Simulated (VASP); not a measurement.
# MgO (Fm-3m) in VASP: notebook

The runs below take MgO through single point, with PBE.

Everything below comes from runs of VASP 6.6.1. Logs are shortened: lines on timing, memory, paths and dates and some standing lists are left out, and cuts for length are marked.

## 1. The cell of the first run

Symmetry: Fm-3m, No. 225, cubic system. The conventional cell has a = 4.254 Å, b = 4.254 Å, c = 4.254 Å, α = 90.00°, β = 90.00°, γ = 90.00°. Mg (site symmetry m-3m) has 6 O at 2.13 Å within 2.8 Å. O (site symmetry m-3m) has 6 Mg at 2.13 Å within 2.8 Å.

## 2. Single point, PBE

File INCAR:

```
SYSTEM = MgO
  PREC = Accurate
  ENCUT = 600
  EDIFF = 1E-6
  ISMEAR = 0
  SIGMA = 0.02
  LREAL = .False.
  LASPH = .True.
  NELM = 120
  ALGO = Normal
  ISIF = 2
  LWAVE = .False.
  LCHARG = .False.
  GGA = PE
  NBANDS = 16
  GGA_COMPAT = .False.
```

File KPOINTS:

```
Automatic mesh
0
Gamma
  8 8 6
  0 0 0
```

File POSCAR:

```
MgO
1.0
    3.0083412083      0.0000000000      0.0000000000
    0.0000000000      3.0083412083      0.0000000000
    0.0000000000      0.0000000000      4.2544369607
Mg O
2 2
Direct
    0.0000000000      0.0000000000      0.0000000000
    0.5000000000      0.5000000000      0.5000000000
    0.5000000000      0.5000000000      0.0000000000
    0.0000000000      1.0000000000      0.5000000000
```

Potentials or basis: VASP PAW PBE potentials, release 64 (Mg, O).

On the command line:

```sh
$ cat potpaw_PBE.64/Mg/POTCAR potpaw_PBE.64/O/POTCAR > POTCAR
$ mpirun -np 1 vasp_std > vasp.out
```

OUTCAR:

```text
SYSTEM = MgO
   PREC = Accurate
   ENCUT = 600
   EDIFF = 1E-6
   ISMEAR = 0
   LREAL = .False.
   LASPH = .True.
   NELM = 120
   ISIF = 2
   GGA = PE

 ion  position               nearest neighbor table
   1  0.000  0.000  0.000-   3 2.13   3 2.13   3 2.13   3 2.13   4 2.13   4 2.13   2 3.01   2 3.01
                             2 3.01   2 3.01   2 3.01   2 3.01   2 3.01   2 3.01
   2  0.500  0.500  0.500-   4 2.13   4 2.13   4 2.13   4 2.13   3 2.13   3 2.13   1 3.01   1 3.01
                             1 3.01   1 3.01   1 3.01   1 3.01   1 3.01   1 3.01
   3  0.500  0.500  0.000-   1 2.13   1 2.13   1 2.13   1 2.13   2 2.13   2 2.13
   4  0.000  0.000  0.500-   2 2.13   2 2.13   2 2.13   2 2.13   1 2.13   1 2.13

  LATTYP: Found a simple tetragonal cell.
 ALAT       =     3.0083412083
 C/A-ratio  =     1.4142135702

  Lattice vectors:

 A1 = (   3.0083412083,   0.0000000000,   0.0000000000)
 A2 = (   0.0000000000,   3.0083412083,   0.0000000000)
 A3 = (   0.0000000000,   0.0000000000,   4.2544369607)

Analysis of symmetry for initial positions (statically):
=====================================================================
 Subroutine PRICEL returns following result:

  LATTYP: Found a face centered cubic cell.
 ALAT       =     4.2544369489

  Lattice vectors:

 A1 = (  -1.5041706041,  -1.5041706041,  -2.1272184804)
 A2 = (   1.5041706042,  -1.5041706042,  -2.1272184803)
 A3 = (   0.0000000000,  -3.0083412083,  -0.0000000000)

   2 primitive cells build up your supercell.

 Routine SETGRP: Setting up the symmetry group for a
 simple tetragonal supercell.

 Subroutine GETGRP returns: Found 16 space group operations
 (whereof 16 operations were pure point group operations)
 out of a pool of 16 trial point group operations.

The static configuration has the point symmetry D_4h.

Analysis of symmetry for dynamics (positions and initial velocities):
=====================================================================
 Subroutine PRICEL returns following result:

  LATTYP: Found a face centered cubic cell.
 ALAT       =     4.2544369489

  Lattice vectors:

 A1 = (  -1.5041706041,  -1.5041706041,  -2.1272184804)
 A2 = (   1.5041706042,  -1.5041706042,  -2.1272184803)
 A3 = (   0.0000000000,  -3.0083412083,  -0.0000000000)

   2 primitive cells build up your supercell.

 Routine SETGRP: Setting up the symmetry group for a
 simple tetragonal supercell.

 Subroutine GETGRP returns: Found 16 space group operations
 (whereof 16 operations were pure point group operations)
 out of a pool of 16 trial point group operations.

The dynamic configuration has the point symmetry D_4h.

 Subroutine INISYM returns: Found 16 space group operations
 (whereof 16 operations are pure point group operations),
 and found     2 'primitive' translations

----------------------------------------------------------------------------------------

                                     Primitive cell

  volume of cell :      19.2516

  direct lattice vectors                    reciprocal lattice vectors
    -1.504170604 -1.504170604 -2.127218480    -0.332409102  0.000000000 -0.235048729
     1.504170604 -1.504170604 -2.127218480     0.332409102  0.000000000 -0.235048729
     0.000000000 -3.008341208 -0.000000000    -0.000000000 -0.332409102  0.235048729

  length of vectors
     3.008341217  3.008341217  3.008341208     0.407116342  0.407116342  0.407116342

  position of ions in fractional coordinates (direct lattice)
     0.000000000  0.000000000  0.000000000
     0.500000000  0.500000000  0.500000000

  ion indices of the primitive-cell ions
   primitive index   ion index
                 1           1
                 2           4

----------------------------------------------------------------------------------------

 KPOINTS: Automatic mesh

Automatic generation of k-mesh.
 Grid dimensions read from file:
 generate k-points for:    8    8    6

 Generating k-lattice:

  Cartesian coordinates                     Fractional coordinates (reciprocal lattice)
     0.041551138  0.000000000  0.000000000     0.125000000  0.000000000  0.000000000
     0.000000000  0.041551138  0.000000000     0.000000000  0.125000000  0.000000000
     0.000000000  0.000000000  0.039174788     0.000000000  0.000000000  0.166666667

  Length of vectors
     0.041551138  0.041551138  0.039174788

  Shift w.r.t. Gamma in fractional coordinates (k-lattice)
     0.000000000  0.000000000  0.000000000

 Subroutine IBZKPT returns following result:
 ===========================================

 Found     60 irreducible k-points:

 Following reciprocal coordinates:
            Coordinates               Weight
  0.000000  0.000000  0.000000      1.000000
  0.125000  0.000000  0.000000      4.000000
  0.250000  0.000000  0.000000      4.000000
  0.375000  0.000000  0.000000      4.000000
  0.500000  0.000000  0.000000      2.000000
  0.125000  0.125000  0.000000      4.000000
[... 16 lines left out ...]
  0.375000  0.125000  0.166667     16.000000
  0.500000  0.125000  0.166667      8.000000
 [... further k-points ...]
   k-points           NKPTS =     60   k-points in BZ     NKDIM =     60   number of bands    NBANDS=     16
   number of dos      NEDOS =    301   number of ions     NIONS =      4
   total plane-waves  NPLWV =  20736
   dimension x,y,z NGX =    24 NGY =   24 NGZ =   36
   dimension x,y,z NGXF=    48 NGYF=   48 NGZF=   72
   ions per type =               2   2
   NGX,Y,Z   is equivalent  to a cutoff of  13.26, 13.26, 14.07 a.u.
   NGXF,Y,Z  is equivalent  to a cutoff of  26.53, 26.53, 28.13 a.u.
 SYSTEM =  MgO
   PREC   = accura    normal or accurate (medium, high low for compatibility)
   ISTART =      0    job   : 0-new  1-cont  2-samecut
   ICHARG =      2    charge: 1-file 2-atom 10-const
   ISPIN  =      1    spin polarized calculation?
   LNONCOLLINEAR =      F non collinear calculations
   LSORBIT =      F    spin-orbit coupling
   LASPH  =      T    aspherical Exc in radial PAW
   ENCUT  =  600.0 eV  44.10 Ry    6.64 a.u.   6.01  6.01  8.50*2*pi/ulx,y,z
   NELM   =    120;   NELMIN=  2; NELMDL= -5     # of ELM steps
   EDIFF  = 0.1E-05   stopping-criterion for ELM
   LREAL  =      F    real-space projection
   EDIFFG = 0.1E-04   stopping-criterion for IOM
   NSW    =      0    number of steps for IOM
   IBRION =     -1    ionic relax: 0-MD 1-quasi-New 2-CG
   NFREE  =      0    steps in history (QN), initial steepest desc. (CG)
   ISIF   =      2    stress and relaxation
   ISYM   =      2    0-nonsym 1-usesym 2-fastsym
   POTIM  = 0.5000    time-step for ionic-motion
   TEBEG  =    0.0;   TEEND  =   0.0 temperature during run
   PSTRESS=    0.0 pullay stress
   NELECT =      16.0000    total number of electrons
   NUPDOWN=      -1.0000    fix difference up-down
   EMIN   =  10.00;   EMAX   =-10.00  energy-range for DOS
   EFERMI =   0.00;   METHOD = LEGACY
   ISMEAR =     0;   SIGMA  =   0.02  broadening in eV -4-tet -1-fermi 0-gaus
   EFERMI_NEDOS =   21; number of points for ismear=-14 and -15
   IALGO  =     38    algorithm
   IMIX   =      4    mixing-type and parameters
     AMIX     =   0.40;   BMIX     =  1.00
     AMIX_MAG =   1.60;   BMIX_MAG =  1.00
  volume/ion in A,a.u.               =       9.63        64.96
  Fermi-wavevector in a.u.,A,eV,Ry     =   1.221657  2.308598 20.305969  1.492447
  Thomas-Fermi vector in A             =   2.356832
   LORBIT       =      0    0 simple, 1 ext, 2 COOP (PROOUT), +10 PAW based schemes
   GGA     = PE    functional components
   LHFCALC =     F    Hartree Fock is set to
   AEXX    =    0.0000 exact exchange contribution
   IVDW    =     0    specifies the selected vdW correction
   LEPSILON=     F    determine dielectric tensor
   LRPA    =     F    only Hartree local field effects (RPA)
 non-spin polarized calculation
 Gauss-broadening in eV      SIGMA  =   0.02
  energy-cutoff  :      600.00
  volume of cell :       38.50
 maximum number of plane-waves:      1309
   NGX = 13   NGY = 13   NGZ = 17

 number of electron      16.0000003 magnetization

 Free energy of the ion-electron system (eV)
  ---------------------------------------------------
  ext. energy  EPLUGINS =         0.00000000
  ---------------------------------------------------
  free energy    TOTEN  =       -23.82961667 eV

  energy without entropy =      -23.82961667  energy(sigma->0) =      -23.82961667

 E-fermi :   3.0463     XC(G=0): -10.9370

 val. band max:        2.9634257601   @ k =   0.0000   0.0000   0.0000
 cond. band min:       7.4041328359   @ k =   0.0000   0.0000   0.0000
 fundamental gap:      4.4407070758
 Fermi energy:         3.0462908966

 k-point     1 :       0.0000    0.0000    0.0000
  band No.  band energies     occupation
      1     -14.1480      2.00000
      2     -12.6911      2.00000
      3      -0.9982      2.00000
      4       1.6571      2.00000
      5       1.6571      2.00000
      6       2.9634      2.00000
[... 8 lines left out ...]
     15      18.5948      0.00000
     16      21.4817      0.00000

 k-point     2 :       0.1250    0.0000    0.0000
  band No.  band energies     occupation
      1     -14.0437      2.00000
      2     -12.6794      2.00000
      3      -0.8504      2.00000
      4       1.2186      2.00000
      5       1.7100      2.00000
      6       2.3238      2.00000
[... 8 lines left out ...]
     15      18.8514      0.00000
     16      21.1055      0.00000

 k-point     3 :       0.2500    0.0000    0.0000
  band No.  band energies     occupation
      1     -13.7582      2.00000
      2     -12.6773      2.00000
      3      -0.4222      2.00000
      4       0.3364      2.00000
      5       1.1242      2.00000
      6       1.8605      2.00000
[... 8 lines left out ...]
     15      19.6207      0.00000
     16      20.6733      0.00000

 k-point     4 :       0.3750    0.0000    0.0000
  band No.  band energies     occupation
      1     -13.3718      2.00000
      2     -12.7647      2.00000
      3      -0.3366      2.00000
      4       0.0924      2.00000
      5       0.2374      2.00000
      6       1.8254      2.00000
[... 8 lines left out ...]
     15      20.2152      0.00000
     16      20.5231      0.00000

 k-point     5 :       0.5000    0.0000    0.0000
  band No.  band energies     occupation
      1     -13.0046      2.00000
      2     -13.0046      2.00000
      3      -0.4418      2.00000
      4      -0.4418      2.00000
      5       1.0338      2.00000
      6       1.0338      2.00000
[... 8 lines left out ...]
     15      20.1156      0.00000
     16      20.1156      0.00000

 k-point     6 :       0.1250    0.1250    0.0000
  band No.  band energies     occupation
      1     -13.9440      2.00000
      2     -12.6672      2.00000
      3      -0.7052      2.00000
      4       1.1266      2.00000
      5       1.4471      2.00000
      6       1.9410      2.00000
[... 8 lines left out ...]
     15      19.0660      0.00000
     16      19.8671      0.00000
[... 267 lines left out ...]
 k-point    21 :       0.1250    0.1250    0.1667
  band No.  band energies     occupation
      1     -13.8592      2.00000
      2     -12.7518      2.00000
      3      -0.6608      2.00000
      4       1.2167      2.00000
      5       1.5057      2.00000
      6       1.5970      2.00000
[... 8 lines left out ...]
     15      19.3221      0.00000
     16      19.9732      0.00000

 k-point    22 :       0.2500    0.1250    0.1667
  band No.  band energies     occupation
      1     -13.5995      2.00000
      2     -12.7224      2.00000
      3      -0.5081      2.00000
      4       0.6109      2.00000
      5       0.6748      2.00000
      6       1.6918      2.00000
[... 8 lines left out ...]
     15      19.2898      0.00000
     16      19.5520      0.00000

 k-point    23 :       0.3750    0.1250    0.1667
  band No.  band energies     occupation
      1     -13.2562      2.00000
      2     -12.7637      2.00000
      3      -0.7043      2.00000
      4      -0.2788      2.00000
      5       0.7987      2.00000
      6       1.9135      2.00000
[... 8 lines left out ...]
     15      19.3994      0.00000
     16      19.7468      0.00000

 k-point    24 :       0.5000    0.1250    0.1667
  band No.  band energies     occupation
      1     -12.9454      2.00000
      2     -12.9454      2.00000
      3      -0.7547      2.00000
      4      -0.7547      2.00000
      5       1.4044      2.00000
      6       1.4044      2.00000
[... 8 lines left out ...]
     15      19.6987      0.00000
     16      19.6987      0.00000

 [... further k-points ...]

------------------------ aborting loop because EDIFF is reached ----------------------------------------

  FORCE on cell =-STRESS in cart. coord.  units (eV):
  Direction    XX          YY          ZZ          XY          YZ          ZX
  --------------------------------------------------------------------------------------
  -------------------------------------------------------------------------------------
  Total       -0.2577689     -0.2577689     -0.2583823      0.0000000      0.0000000      0.0000000
  in kB      -10.7261731    -10.7261731    -10.7516997      0.0000000      0.0000000      0.0000000
  external PRESSURE =     -10.7346820 kB  Pullay stress =       0.0000000 kB

 VOLUME and BASIS-vectors are now :
 -----------------------------------------------------------------------------
  energy-cutoff  :      600.00
  volume of cell :       38.50
      direct lattice vectors                 reciprocal lattice vectors
     3.008341208  0.000000000  0.000000000     0.332409102  0.000000000  0.000000000
     0.000000000  3.008341208  0.000000000     0.000000000  0.332409102  0.000000000
     0.000000000  0.000000000  4.254436961     0.000000000  0.000000000  0.235048729

 POSITION                                       TOTAL-FORCE (eV/Angst)
 -----------------------------------------------------------------------------------
      0.00000      0.00000      0.00000         0.000000      0.000000      0.000000
      1.50417      1.50417      2.12722         0.000000      0.000000     -0.000000
      1.50417      1.50417      0.00000        -0.000000     -0.000000      0.000000
      0.00000      0.00000      2.12722         0.000000      0.000000      0.000000
 -----------------------------------------------------------------------------------
    total drift:                                0.000000     -0.000000     -0.000000

  FREE ENERGIE OF THE ION-ELECTRON SYSTEM (eV)
  ---------------------------------------------------
  free  energy   TOTEN  =       -23.8296166698 eV

  energy  without entropy=      -23.8296166698  energy(sigma->0) =      -23.82961667
```

It took 33 s on 1 thread of Intel Xeon 8481C, shared host; peak memory 0.18 GiB.

Results:

| Property | Result |
| --- | --- |
| Free energy | -23.8296 eV |
| Pressure | -1.1 GPa |
| Band gap on the k mesh | 4.44 eV |

Levels at points of the mesh, in eV from the valence-band top:
```tsv
k point	band 4	band 5	band 6	band 7	band 8	band 9	band 10	band 11	band 12	band 13
(0.00, 0.00, 0.00)	-1.31	-1.31	0.00	0.00	0.00	4.44	9.08	9.65	12.78	15.63
(0.50, 0.00, 0.00)	-3.41	-1.93	-1.93	-0.62	-0.62	9.20	9.20	11.60	11.60	13.67
(0.50, 0.50, 0.00)	-3.96	-1.31	-1.31	-1.31	-1.31	9.08	9.08	9.65	9.65	12.78
(0.00, 0.00, 0.50)	-2.57	-0.71	-0.71	-0.71	-0.71	7.77	7.77	11.09	11.09	15.15
(0.50, 0.00, 0.50)	-4.49	-0.62	-0.62	-0.62	-0.62	7.71	7.71	12.27	12.27	16.00
(0.50, 0.50, 0.50)	-2.86	-2.86	-2.86	-1.72	-1.72	11.44	11.44	11.44	11.44	11.81
```

## 3. Single point, PBE

File INCAR:

```
PREC = Accurate
ENCUT = 600
EDIFF = 1E-6
ISMEAR = 0
SIGMA = 0.02
LREAL = False
LASPH = True
NELM = 120
ALGO = Normal
ISIF = 2
LWAVE = False
LCHARG = False
GGA = PE
NBANDS = 16
GGA_COMPAT = False
```

File KPOINTS:

```
regular mesh
0
Gamma
  8 8 6
```

POSCAR is that of step 2.

Potentials or basis: VASP PAW PBE potentials, release 64 (Mg, O).

On the command line:

```sh
$ cat potpaw_PBE.64/Mg/POTCAR potpaw_PBE.64/O/POTCAR > POTCAR
$ mpirun -np 1 vasp_std > vasp.out
```

Wall time 27 s (1 thread of Intel Xeon 8481C, shared host); peak memory 0.18 GiB.

It converged, with:

| Property | Result |
| --- | --- |
| Free energy | -23.8296 eV |
| Pressure | -1.1 GPa |
| Band gap on the k mesh | 4.44 eV |

Levels at points of the mesh, in eV from the valence-band top:
| k point | band 5 | band 6 | band 7 | band 8 | band 9 | band 10 | band 11 | band 12 |
| --- | --- | --- | --- | --- | --- | --- | --- | --- |
| (0.00, 0.00, 0.00) | -1.31 | 0.00 | 0.00 | 0.00 | 4.44 | 9.08 | 9.65 | 12.78 |
| (0.50, 0.00, 0.00) | -1.93 | -1.93 | -0.62 | -0.62 | 9.20 | 9.20 | 11.60 | 11.60 |
| (0.50, 0.50, 0.00) | -1.31 | -1.31 | -1.31 | -1.31 | 9.08 | 9.08 | 9.65 | 9.65 |
| (0.00, 0.00, 0.50) | -0.71 | -0.71 | -0.71 | -0.71 | 7.77 | 7.77 | 11.09 | 11.09 |
| (0.50, 0.00, 0.50) | -0.62 | -0.62 | -0.62 | -0.62 | 7.71 | 7.71 | 12.27 | 12.27 |
| (0.50, 0.50, 0.50) | -2.86 | -2.86 | -1.72 | -1.72 | 11.44 | 11.44 | 11.44 | 11.44 |
